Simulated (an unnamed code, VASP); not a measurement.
**Two plane-wave programs on LiSe4**

```
Li Se
1.0
     5.28829   -2.27411    0.02281
     5.28829    2.27411    0.02281
    -0.10948    0.00000    5.43507
Li Se
1 4
Direct
  0.38230 0.61770 0.50000
  0.11720 0.16487 0.70492
  0.92646 0.34933 0.29548
  0.65067 0.07354 0.70452
  0.83513 0.88280 0.29508
```

Alike in both runs: functional PBE; k mesh 10 × 10 × 8; occupations gaussian, width 0.1 eV; no spin polarisation.

The unnamed code relaxed the structure, and its values are those at the end. VASP's run is a single point on that final structure, the one shown.

|  | VASP | unnamed code |
| --- | --- | --- |
| version | VASP 6.6.1 | unnamed code |
| potentials or method | VASP PAW PBE potentials, release 64 (Li_sv, Se) | scalar-relativistic, plane waves, PAW |
| plane-wave cutoff (eV) | 520 | 420 |
| valence electrons in the cell | 27 | 67 |

The unnamed code gave:

| Quantity | Value |
| --- | --- |
| gap on the k mesh at the Fermi level (eV) | none |
| rms of the force components (eV/Å) | 0.003 |

Problem. Which values does VASP return?

Solution. gap on the k mesh at the Fermi level (eV): none; rms of the force components (eV/Å): 0.016.

A gap of «none» marks a metal or a gap that the smearing closes. VASP's potentials hold 27 valence electrons a cell and the unnamed code's 67, so a difference there can come from the potentials and not from the codes.

Noted on VASP's run: the cutoff is under 1.25 times that of the potentials, so the pressure is a little rough.

How long it took:

- unnamed code: 14 min of wall time on 1 thread of an Arm Neoverse V1, started by `dft run input.yaml --threads 1 --pin off --max-ram 2560MiB --backend cpu --events-out ev --progress --plain --runs-dir out`.

Each time is that of a single run on a host shared with other jobs, which can slow it. The unnamed code's time covers its whole relaxation, of 7 steps. The unnamed code was a development build.
